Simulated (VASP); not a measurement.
# Al2O3 (P-6m2) in VASP: notebook

Al2O3 is run at these levels: r2SCAN; tasks: single point.

Program: VASP 6.6.1. These are calculated values, not measurements. Logs are shortened: lines on timing, memory, paths and dates and some standing lists are left out, and cuts for length are marked.

## Step 1: The cell of the first run

The structure is hexagonal, space group P-6m2 (No. 187). Conventional cell: a = 2.924 Å, b = 2.924 Å, c = 9.086 Å, α = 90.00°, β = 90.00°, γ = 120.00°. Al (site symmetry 3m) has 6 O at 1.81 to 2.17 Å within 2.4 Å. O (site symmetry 3m) has 3 Al at 1.81 Å within 2.4 Å. Within 3.0 Å of O (site symmetry -6m2) lie 6 Al at 2.17 Å and 12 O at 2.63 to 2.92 Å.

## Step 2: Single point, r2SCAN

POSCAR reads:

```
Al2O3
1.0
    2.9238411594      0.0000000000      0.0000000000
   -1.4619205797      2.5321207207      0.0000000000
    0.0000000000      0.0000000000      9.0860842574
Al O
2 3
Direct
    0.0000000000      0.0000000000      0.1499923300
    0.0000000000      0.0000000000      0.8500076700
    0.3333333333      0.6666666667      0.2223169200
    0.6666666667      0.3333333333      0.0000000000
    0.3333333333      0.6666666667      0.7776830800
```

INCAR.step1 reads:

```
  ALGO = Normal
  EDIFF = 1E-4
  ENCUT = 520
  GGA = PE
  ISMEAR = 0
  LASPH = T
  LCHARG = F
  LREAL = F
  LWAVE = T
  NBANDS = 20
  NELM = 60
  PREC = Accurate
  SIGMA = 0.05
```

INCAR.step2 reads:

```
  ALGO = Normal
  EDIFF = 1E-6
  ENCUT = 520
  ISIF = 2
  ISMEAR = 0
  ISTART = 1
  LASPH = T
  LCHARG = F
  LMIXTAU = T
  LREAL = F
  LWAVE = F
  METAGGA = R2SCAN
  NBANDS = 20
  NELM = 60
  PREC = Accurate
  SIGMA = 0.05
```

KPOINTS reads:

```
k-points
0
Gamma
  12 12 4
```

Potentials or basis: VASP PAW PBE potentials, release 64 (Al, O).

Command:

```
$ cat potpaw_PBE.64/Al/POTCAR potpaw_PBE.64/O/POTCAR > POTCAR
$ cp INCAR.step1 INCAR
$ mpirun -np 1 vasp_std > vasp.out
$ cp INCAR.step2 INCAR
$ mpirun -np 1 vasp_std > vasp.out
```

OUTCAR:

```text
EDIFF = 1E-6
   ENCUT = 520
   ISIF = 2
   ISMEAR = 0
   ISTART = 1
   LASPH = T
   LREAL = F
   METAGGA = R2SCAN
   NELM = 60
   PREC = Accurate

 ion  position               nearest neighbor table
   1  0.000  0.000  0.150-   3 1.81   3 1.81   3 1.81   4 2.17   4 2.17   4 2.17   2 2.73
   2  0.000  0.000  0.850-   5 1.81   5 1.81   5 1.81   4 2.17   4 2.17   4 2.17   1 2.73
   3  0.333  0.667  0.222-   1 1.81   1 1.81   1 1.81
   4  0.667  0.333  0.000-   1 2.17   2 2.17   1 2.17   2 2.17   1 2.17   2 2.17
   5  0.333  0.667  0.778-   2 1.81   2 1.81   2 1.81

  LATTYP: Found a hexagonal cell.
 ALAT       =     2.9238411594
 C/A-ratio  =     3.1075847702

  Lattice vectors:

 A1 = (   2.9238411594,   0.0000000000,   0.0000000000)
 A2 = (  -1.4619205797,   2.5321207207,   0.0000000000)
 A3 = (   0.0000000000,   0.0000000000,   9.0860842574)

Analysis of symmetry for initial positions (statically):
=====================================================================
 Subroutine PRICEL returns:
 Original cell was already a primitive cell.

 Routine SETGRP: Setting up the symmetry group for a
 hexagonal supercell.

 Subroutine GETGRP returns: Found 12 space group operations
 (whereof 12 operations were pure point group operations)
 out of a pool of 24 trial point group operations.

The static configuration has the point symmetry D_3h.

Analysis of symmetry for dynamics (positions and initial velocities):
=====================================================================
 Subroutine PRICEL returns:
 Original cell was already a primitive cell.

 Routine SETGRP: Setting up the symmetry group for a
 hexagonal supercell.

 Subroutine GETGRP returns: Found 12 space group operations
 (whereof 12 operations were pure point group operations)
 out of a pool of 24 trial point group operations.

The dynamic configuration has the point symmetry D_3h.

 Subroutine INISYM returns: Found 12 space group operations
 (whereof 12 operations are pure point group operations),
 and found     1 'primitive' translations

----------------------------------------------------------------------------------------

                                     Primitive cell

  volume of cell :      67.2690

  direct lattice vectors                    reciprocal lattice vectors
     2.923841159  0.000000000  0.000000000     0.342015843  0.197462939  0.000000000
    -1.461920580  2.532120721  0.000000000     0.000000000  0.394925878  0.000000000
     0.000000000  0.000000000  9.086084257     0.000000000  0.000000000  0.110058411

  length of vectors
     2.923841159  2.923841159  9.086084257     0.394925878  0.394925878  0.110058411

  position of ions in fractional coordinates (direct lattice)
     0.000000000  0.000000000  0.149992330
     0.000000000  0.000000000  0.850007670
     0.333333333  0.666666667  0.222316920
     0.666666667  0.333333333  0.000000000
     0.333333333  0.666666667  0.777683080

  ion indices of the primitive-cell ions
   primitive index   ion index
                 1           1
                 2           2
                 3           3
                 4           4
                 5           5

----------------------------------------------------------------------------------------

 KPOINTS: k-points

Automatic generation of k-mesh.
 Grid dimensions read from file:
 generate k-points for:   12   12    4

 Generating k-lattice:

  Cartesian coordinates                     Fractional coordinates (reciprocal lattice)
     0.028501320  0.016455245  0.000000000     0.083333333  0.000000000  0.000000000
     0.000000000  0.032910490  0.000000000     0.000000000  0.083333333  0.000000000
     0.000000000  0.000000000  0.027514603     0.000000000  0.000000000  0.250000000

  Length of vectors
     0.032910490  0.032910490  0.027514603

  Shift w.r.t. Gamma in fractional coordinates (k-lattice)
     0.000000000  0.000000000  0.000000000

 Subroutine IBZKPT returns following result:
 ===========================================

 Found     57 irreducible k-points:

[... 43 lines left out ...]
  ---------------------------------------------------
  free energy    TOTEN  =       -46.71209088 eV

  energy without entropy =      -46.71209088  energy(sigma->0) =      -46.71209088

 E-fermi :   0.9484     XC(G=0):  -8.8207

 val. band max:        0.6374734922   @ k =   0.1667  -0.0000   0.0000
 cond. band min:       5.8072537132   @ k =   0.0000   0.0000   0.0000
 fundamental gap:      5.1697802210
 Fermi energy:         0.9484038494

 k-point     1 :       0.0000    0.0000    0.0000
  band No.  band energies     occupation
      1     -19.1559      2.00000
      2     -17.9070      2.00000
      3     -16.8401      2.00000
      4      -4.3231      2.00000
      5      -1.4081      2.00000
      6      -1.1305      2.00000
[... 12 lines left out ...]
     19      15.9365      0.00000
     20      16.3354      0.00000

 k-point     2 :       0.0833    0.0000    0.0000
  band No.  band energies     occupation
      1     -19.0751      2.00000
      2     -17.8489      2.00000
      3     -16.8164      2.00000
      4      -4.2844      2.00000
      5      -1.8286      2.00000
      6      -1.2255      2.00000
[... 12 lines left out ...]
     19      15.5351      0.00000
     20      16.1509      0.00000

 k-point     3 :       0.1667   -0.0000    0.0000
  band No.  band energies     occupation
      1     -18.8419      2.00000
      2     -17.6856      2.00000
      3     -16.7557      2.00000
      4      -4.2215      2.00000
      5      -2.6892      2.00000
      6      -1.7161      2.00000
[... 12 lines left out ...]
     19      14.9754      0.00000
     20      15.6184      0.00000

 k-point     4 :       0.2500    0.0000    0.0000
  band No.  band energies     occupation
      1     -18.4866      2.00000
      2     -17.4511      2.00000
      3     -16.6905      2.00000
      4      -4.3154      2.00000
      5      -3.7241      2.00000
      6      -2.4290      2.00000
[... 429 lines left out ...]
 k-point    23 :       0.2500    0.0000    0.2500
  band No.  band energies     occupation
      1     -18.4865      2.00000
      2     -17.4512      2.00000
      3     -16.6903      2.00000
      4      -4.3158      2.00000
      5      -3.7229      2.00000
      6      -2.4275      2.00000
[... 12 lines left out ...]
     19      14.1561      0.00000
     20      15.3651      0.00000

 k-point    24 :       0.3333    0.0000    0.2500
  band No.  band energies     occupation
      1     -18.0651      2.00000
      2     -17.2013      2.00000
      3     -16.6667      2.00000
      4      -4.6764      2.00000
      5      -4.6727      2.00000
      6      -3.1105      2.00000
[... 12 lines left out ...]
     19      14.2893      0.00000
     20      15.4429      0.00000

 [... further k-points ...]

------------------------ aborting loop because EDIFF is reached ----------------------------------------

  FORCE on cell =-STRESS in cart. coord.  units (eV):
  Direction    XX          YY          ZZ          XY          YZ          ZX
  --------------------------------------------------------------------------------------
  -------------------------------------------------------------------------------------
  Total       -4.4358548     -4.4358548      0.5610303      0.0000000     -0.0000000      0.0000000
  in kB     -105.6508407   -105.6508407     13.3623235      0.0000000     -0.0000000      0.0000000
  external PRESSURE =     -65.9797859 kB  Pullay stress =       0.0000000 kB

 VOLUME and BASIS-vectors are now :
 -----------------------------------------------------------------------------
  energy-cutoff  :      520.00
  volume of cell :       67.27
      direct lattice vectors                 reciprocal lattice vectors
     2.923841159  0.000000000  0.000000000     0.342015843  0.197462939  0.000000000
    -1.461920580  2.532120721  0.000000000     0.000000000  0.394925878  0.000000000
     0.000000000  0.000000000  9.086084257     0.000000000  0.000000000  0.110058411

 POSITION                                       TOTAL-FORCE (eV/Angst)
 -----------------------------------------------------------------------------------
      0.00000      0.00000      1.36284         0.000000      0.000000      0.743547
      0.00000      0.00000      7.72324         0.000000      0.000000     -0.743547
     -0.00000      1.68808      2.01999        -0.000000      0.000000     -0.340955
      1.46192      0.84404      0.00000        -0.000000      0.000000      0.000000
     -0.00000      1.68808      7.06609        -0.000000      0.000000      0.340955
 -----------------------------------------------------------------------------------
    total drift:                                0.000008     -0.000005      0.000000

  FREE ENERGIE OF THE ION-ELECTRON SYSTEM (eV)
  ---------------------------------------------------
  free  energy   TOTEN  =       -46.7120908836 eV

  energy  without entropy=      -46.7120908836  energy(sigma->0) =      -46.71209088
```

It took 6.9 min on 1 thread of Intel Xeon 8259CL, shared host; peak memory 0.23 GiB.

Results:

- Free energy: -46.7121 eV
- Pressure: -6.6 GPa
- Largest force: 0.744 eV/Å
- Band gap on the k mesh: 5.17 eV (least direct gap 5.39 eV)

Forces in eV/Å, atoms in the order of the input:
```
Al   0.000  0.000  0.744
Al   0.000  0.000 -0.744
O    0.000  0.000 -0.341
O    0.000  0.000  0.000
O    0.000  0.000  0.341
```

Stress tensor (GPa, compression positive):
```
-10.57   0.00   0.00
  0.00 -10.57   0.00
  0.00   0.00   1.34
```

Caveat: the stress differs along the axes, from -11 to 1 GPa; the PAW data sets were made with another functional, which shifts forces and pressure a little. A k mesh can miss the band edges.

## Step 3: Single point, r2SCAN

POSCAR: that of step 2 with these lines changed.

```diff
@@ -2,5 +2,5 @@
 1.0
-    2.9238411594      0.0000000000      0.0000000000
-   -1.4619205797      2.5321207207      0.0000000000
-    0.0000000000      0.0000000000      9.0860842574
+    2.8377954417      0.0000000000      0.0000000000
+   -1.4188977209      2.4576029432      0.0000000000
+    0.0000000000      0.0000000000      9.6454420731
 Al O
```

INCAR.step1 reads:

```
SYSTEM = Al2O3
PREC = Accurate
ENCUT = 520
ISMEAR = 0
SIGMA = 0.05
LREAL = .FALSE.
LASPH = .TRUE.
NELM = 80
NBANDS = 20
GGA = PE
ALGO = Normal
EDIFF = 1E-4
LWAVE = .TRUE.
LCHARG = .FALSE.
```

INCAR.step2 reads:

```
SYSTEM = Al2O3
PREC = Accurate
ENCUT = 520
EDIFF = 1E-7
ISMEAR = 0
SIGMA = 0.05
LREAL = .FALSE.
LASPH = .TRUE.
NELM = 80
ALGO = Normal
ISIF = 2
LWAVE = .FALSE.
LCHARG = .TRUE.
METAGGA = R2SCAN
LMIXTAU = .TRUE.
LELF = .TRUE.
LVHAR = .TRUE.
NBANDS = 20
ISTART = 1
```

KPOINTS reads:

```
regular mesh
0
G
  12 12 4
  0 0 0
```

Potentials or basis: VASP PAW PBE potentials, release 64 (Al, O).

Command:

```
$ cat potpaw_PBE.64/Al/POTCAR potpaw_PBE.64/O/POTCAR > POTCAR
$ cp INCAR.step1 INCAR
$ mpirun -np 1 vasp_std > vasp.out
$ cp INCAR.step2 INCAR
$ mpirun -np 1 vasp_std > vasp.out
```

Run time: 11 min. Hardware: 1 thread of Intel Xeon 8259CL, shared host; peak memory 0.23 GiB.

It converged, with:

```
Free energy            : -46.7277 eV
Pressure               : -2.2 GPa
Largest force          : 0.545 eV/Å
Band gap on the k mesh : 6.05 eV (least direct gap 6.16 eV)
```

Forces in eV/Å, atoms in the order of the input:
```
Al   0.000  0.000 -0.544
Al   0.000  0.000  0.544
O    0.000  0.000 -0.545
O    0.000  0.000  0.000
O    0.000  0.000  0.545
```

Stress tensor (GPa, compression positive):
```
 1.53  0.00  0.00
 0.00  1.53  0.00
 0.00  0.00 -9.52
```

Levels at points of the mesh, in eV from the valence-band top:
```
           k point  band 8  band 9  band 10  band 11  band 12  band 13  band 14  band 15  band 16  band 17
(0.00, 0.00, 0.00)   -1.11   -1.11    -0.24    -0.11    -0.11     6.05     8.76     9.08    10.37    13.95
(0.50, 0.00, 0.00)   -2.23   -1.86    -0.81    -0.76    -0.58     9.17     9.91    10.24    11.95    13.46
(0.00, 0.00, 0.50)   -1.11   -1.11    -0.27    -0.11    -0.11     6.18     8.20     9.43    10.62    13.71
(0.50, 0.00, 0.50)   -2.23   -1.86    -0.81    -0.76    -0.57     9.19     9.88    10.26    11.80    13.86
```

Caveat: the stress differs along the axes, from -10 to 2 GPa; the PAW data sets were made with another functional, which shifts forces and pressure a little. A k mesh can miss the band edges.

## Step 4: Single point, r2SCAN

POSCAR: that of step 3 with these lines changed.

```diff
@@ -2,5 +2,5 @@
 1.0
-    2.8377954417      0.0000000000      0.0000000000
-   -1.4188977209      2.4576029432      0.0000000000
-    0.0000000000      0.0000000000      9.6454420731
+    3.1070448630      0.0000000000      0.0000000000
+   -1.5535224315      2.6907797820      0.0000000000
+    0.0000000000      0.0000000000      8.0461710804
 Al O
```

INCAR.step1 reads:

```
PREC = Accurate
ENCUT = 520
ISMEAR = 0
SIGMA = 0.05
LREAL = False
LASPH = True
NELM = 100
NBANDS = 20
GGA = PE
ALGO = Normal
EDIFF = 1E-4
LWAVE = True
LCHARG = False
```

INCAR.step2 reads:

```
PREC = Accurate
ENCUT = 520
EDIFF = 1E-6
ISMEAR = 0
SIGMA = 0.05
LREAL = False
LASPH = True
NELM = 100
ALGO = Normal
ISIF = 2
LWAVE = False
LCHARG = False
METAGGA = R2SCAN
LMIXTAU = True
NBANDS = 20
ISTART = 1
```

KPOINTS reads:

```
Automatic mesh
0
Gamma
  12 12 4
```

Command:

```
$ cat potpaw_PBE.64/Al/POTCAR potpaw_PBE.64/O/POTCAR > POTCAR
$ cp INCAR.step1 INCAR
$ mpirun -np 1 vasp_std > vasp.out
$ cp INCAR.step2 INCAR
$ mpirun -np 1 vasp_std > vasp.out
```

It took 6 min on 1 thread of Intel Xeon 8259CL, shared host; peak memory 0.22 GiB.

The run converged. Its results:

* Free energy: -45.0624 eV
* Pressure: -12.9 GPa
* Largest force: 3.643 eV/Å
* Band gap on the k mesh: 3.01 eV (least direct gap 3.31 eV)

Forces on the atoms (eV/Å):
```
Al   0.000  0.000  3.643
Al   0.000  0.000 -3.643
O    0.000  0.000  0.062
O    0.000  0.000  0.000
O    0.000  0.000 -0.062
```

Stress tensor (GPa, compression positive):
```
-29.97   0.00   0.00
  0.00 -29.97   0.00
  0.00   0.00  21.18
```

Levels at points of the mesh, in eV from the valence-band top:
| k point | band 10 | band 11 | band 12 | band 13 | band 14 | band 15 |
| --- | --- | --- | --- | --- | --- | --- |
| (0.00, 0.00, 0.00) | -1.48 | -1.48 | -0.30 | 3.01 | 6.48 | 7.26 |
| (0.50, 0.00, 0.00) | -1.44 | -0.74 | -0.68 | 5.82 | 9.02 | 9.23 |
| (0.00, 0.00, 0.50) | -1.48 | -1.48 | -0.45 | 3.17 | 6.32 | 7.12 |
| (0.50, 0.00, 0.50) | -1.43 | -0.79 | -0.63 | 5.84 | 9.00 | 9.43 |

Caveat: the stress differs along the axes, from -30 to 21 GPa; the PAW data sets were made with another functional, which shifts forces and pressure a little.

## Step 5: Single point, r2SCAN

POSCAR: that of step 4 with these lines changed.

```diff
@@ -2,5 +2,5 @@
 1.0
-    3.1070448630      0.0000000000      0.0000000000
-   -1.5535224315      2.6907797820      0.0000000000
-    0.0000000000      0.0000000000      8.0461710804
+    2.6427925205      0.0000000000      0.0000000000
+   -1.3213962603      2.2887254597      0.0000000000
+    0.0000000000      0.0000000000     11.1213670039
 Al O
```

INCAR.step1 reads:

```
SYSTEM = Al2O3
PREC     = Accurate       ! precision mode
ENCUT    = 520            ! plane-wave cutoff, eV
ISMEAR   = 0              ! smearing method
SIGMA    = 0.05           ! smearing width, eV
LREAL    = .FALSE.        ! projectors in reciprocal space
LASPH    = .TRUE.         ! aspherical terms in the spheres
NELM     = 100            ! most SCF steps
NBANDS   = 20             ! bands
GGA      = PE             ! functional
ALGO     = Normal         ! electronic algorithm
EDIFF    = 1E-4           ! SCF threshold, eV
LWAVE    = .TRUE.         ! write WAVECAR
LCHARG   = .FALSE.        ! write CHGCAR
```

INCAR.step2 reads:

```
SYSTEM = Al2O3
PREC     = Accurate       ! precision mode
ENCUT    = 520            ! plane-wave cutoff, eV
EDIFF    = 1E-6           ! SCF threshold, eV
ISMEAR   = 0              ! smearing method
SIGMA    = 0.05           ! smearing width, eV
LREAL    = .FALSE.        ! projectors in reciprocal space
LASPH    = .TRUE.         ! aspherical terms in the spheres
NELM     = 100            ! most SCF steps
ALGO     = Normal         ! electronic algorithm
ISIF     = 2              ! what is computed and relaxed
LWAVE    = .FALSE.        ! write WAVECAR
LCHARG   = .TRUE.         ! write CHGCAR
METAGGA  = R2SCAN         ! meta-GGA
LMIXTAU  = .TRUE.       
LELF     = .TRUE.         ! ELF
LVHAR    = .TRUE.       
NBANDS   = 20             ! bands
ISTART   = 1
```

KPOINTS reads:

```
regular mesh
0
G
  12 12 4
  0 0 0
```

Command:

```
$ cat potpaw_PBE.64/Al/POTCAR potpaw_PBE.64/O/POTCAR > POTCAR
$ cp INCAR.step1 INCAR
$ mpirun -np 1 vasp_std > vasp.out
$ cp INCAR.step2 INCAR
$ mpirun -np 1 vasp_std > vasp.out
```

Run time: 9.1 min. Hardware: 1 thread of Intel Xeon 8259CL, shared host; peak memory 0.22 GiB.

Results (log left out):

```yaml
Free_energy: -44.2441 eV
Pressure: 12.1 GPa
Largest_force: 3.191 eV/Å
Band_gap_on_the_k_mesh: 3.82 eV
```

Forces on the atoms (eV/Å):
```
Al   0.000  0.000 -3.191
Al   0.000  0.000  3.191
O    0.000  0.000 -0.950
O    0.000  0.000  0.000
O    0.000  0.000  0.950
```

Stress tensor (GPa, compression positive):
```
 36.54   0.00   0.00
  0.00  36.54   0.00
  0.00   0.00 -36.72
```

Levels at points of the mesh, in eV from the valence-band top:
```tsv
k point	band 8	band 9	band 10	band 11	band 12	band 13	band 14	band 15	band 16	band 17
(0.00, 0.00, 0.00)	-2.98	-2.96	-2.96	0.00	0.00	3.82	7.16	7.38	9.91	10.61
(0.50, 0.00, 0.00)	-3.93	-3.90	-3.27	-3.21	-1.06	5.92	6.69	8.56	10.07	11.35
(0.00, 0.00, 0.50)	-2.98	-2.96	-2.96	0.00	0.00	3.87	6.57	8.27	9.32	11.02
(0.50, 0.00, 0.50)	-3.93	-3.90	-3.26	-3.21	-1.06	5.93	6.69	8.55	10.08	11.38
```

Caveat: the stress differs along the axes, from -37 to 37 GPa; the PAW data sets were made with another functional, which shifts forces and pressure a little. A k mesh can miss the band edges.

## Step 6: Overview

| cell | gap on the mesh (eV) | pressure (GPa) | largest force (eV/Å) |
| --- | --- | --- | --- |
| a = 2.924, b = 2.924, c = 9.086 Å, angles 90.0, 90.0, 120.0°, 5 atoms | 5.17 | -6.6 | 0.74 |
| a = 2.838, b = 2.838, c = 9.645 Å, angles 90.0, 90.0, 120.0°, 5 atoms | 6.05 | -2.2 | 0.55 |
| a = 3.107, b = 3.107, c = 8.046 Å, angles 90.0, 90.0, 120.0°, 5 atoms | 3.01 | -12.9 | 3.64 |
| a = 2.643, b = 2.643, c = 11.121 Å, angles 90.0, 90.0, 120.0°, 5 atoms | 3.82 | 12.1 | 3.19 |

Alike in all rows: task single point; level r2SCAN; potentials or basis VASP PAW PBE potentials, release 64 (Al, O); no spin polarisation; k mesh 12 × 12 × 4; cutoff (eV) 520; smearing gaussian 0.05 eV.

Caveats: the PAW data sets were made with another functional, which shifts forces and pressure a little; the stress differs along the axes, from -11 to 1 GPa (at least some runs); the stress differs along the axes, from -10 to 2 GPa (at least some runs); the stress differs along the axes, from -30 to 21 GPa (at least some runs); the stress differs along the axes, from -37 to 37 GPa (at least some runs).

Absolute energies hang on the potentials; compare differences alone.
